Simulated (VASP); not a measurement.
Wanted: the native input for a VASP 6.6.1 run.

```yaml
Task: single point
Functional: PBE
Potentials_or_basis: VASP PAW PBE potentials, release 64 (K_sv, Ta_pv, Se)
Cutoff: 520 eV
k_mesh: 4 × 4 × 4
Occupations: gaussian, width 0.1 eV
Spin: collinear spin
Starting_moments: "[0.0, 1.0, 0.0, 0.0, 0.0] μB"
Dipole_correction: no
Further_INCAR_settings: ALGO = Normal; EDIFF = 1e-07; NBANDS = 31
```

The structure of KTaSe3 lies in POSCAR:

```
KTaSe3
1.0
    5.2757005532      0.0000000000      0.0000000000
    0.0000000000      5.2757005532      0.0000000000
    0.0000000000      0.0000000000      5.3604366010
K Ta Se
1 1 3
Direct
    0.5000000000      0.5000000000      0.0000000000
    0.0000000000      0.0000000000      0.0000000000
    0.0000000000      0.5000000000      0.5000000000
    0.5000000000      0.0000000000      0.5000000000
    0.5000000000      0.5000000000      0.5000000000
```

The cell was generated, and may not be a known phase.

One way to write it, as run:

INCAR

```
SYSTEM = KTaSe3
PREC = Accurate ; ENCUT = 520
EDIFF = 1E-7 ; ISMEAR = 0
SIGMA = 0.1 ; LREAL = .FALSE.
LASPH = .TRUE. ; NELM = 150
ALGO = Normal ; ISIF = 2
LWAVE = .FALSE. ; LCHARG = .FALSE.
ISPIN = 2 ; MAGMOM = 0 1 0 0 0
LORBIT = 11 ; LMAXMIX = 4
GGA = PE ; NBANDS = 31
```

KPOINTS

```
Automatic mesh
0
G
  4 4 4
  0 0 0
```

Potentials or basis: VASP PAW PBE potentials, release 64 (K_sv, Ta_pv, Se).

The run is started by

```sh
$ cat potpaw_PBE.64/K_sv/POTCAR potpaw_PBE.64/Ta_pv/POTCAR potpaw_PBE.64/Se/POTCAR > POTCAR
$ mpirun -np 1 vasp_std > vasp.out
```

It gave:

The pressure is 0.1 GPa, the net moment is 2.98 μB per cell and the site moments are K +0.02; Ta +2.19; Se -0.15, -0.01 (each value once) μB. The valence electrons inside the program's atomic spheres are K 7.65; Ta 8.46; Se 3.68, 3.85 (each value once).

Wall time 110 s on 1 thread of Intel Xeon 8481C (shared host), peak memory 0.37 GiB.
